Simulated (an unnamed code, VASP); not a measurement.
# One calculation of InAs2, two programs

```
In As
1.0
     0.00000    3.34494    3.34494
     3.34494    0.00000    3.34494
     3.34494    3.34494    0.00000
In As
1 2
Cartesian
  0.0000 0.0000 0.0000
  1.6725 1.6725 1.6725
  5.0174 5.0174 5.0174
```

Alike in both runs: functional PBE; k mesh 6 × 6 × 6; occupations gaussian, width 0.1 eV; no spin polarisation.

The unnamed code relaxed the structure, and its values are those at the end. VASP's run is a single point on that final structure, the one shown.

```csv
,VASP,unnamed code
version,VASP 6.6.1,unnamed code
potentials or method,"VASP PAW PBE potentials, release 64 (In_d, As)","scalar-relativistic, plane waves, PAW"
plane-wave cutoff (eV),520,420
valence electrons in the cell,23,43
```

The unnamed code gave:

| Item | Value |
| --- | --- |
| gap on the k mesh at the Fermi level (eV) | none |
| pressure (GPa) | 0.1 |

Task: What did VASP give for the same quantities?

Result: gap on the k mesh at the Fermi level (eV): none; pressure (GPa): 0.2.

A gap of «none» marks a metal or a gap that the smearing closes. VASP's potentials hold 23 valence electrons a cell and the unnamed code's 43, so a difference there can come from the potentials and not from the codes.

How long it took:

|  | unnamed code | VASP |
| --- | --- | --- |
| wall time | 13 s | not given |
| run on | 1 thread | 1 core |
| processor | Intel Xeon Platinum 8259CL (Skylake/Cascade Lake) | Intel Xeon 6975P-C (Granite Rapids) |
| launch command | `dft run input.yaml --threads 1 --pin off --max-ram 2560MiB --backend cpu --events-out ev --progress --plain --runs-dir out` | `mpirun -np 1 vasp_std > vasp.out` |

Each time is that of a single run on a host shared with other jobs, which can slow it. The unnamed code's time covers its whole relaxation, of 4 steps. The unnamed code was a development build. These times show the scale of the cost.
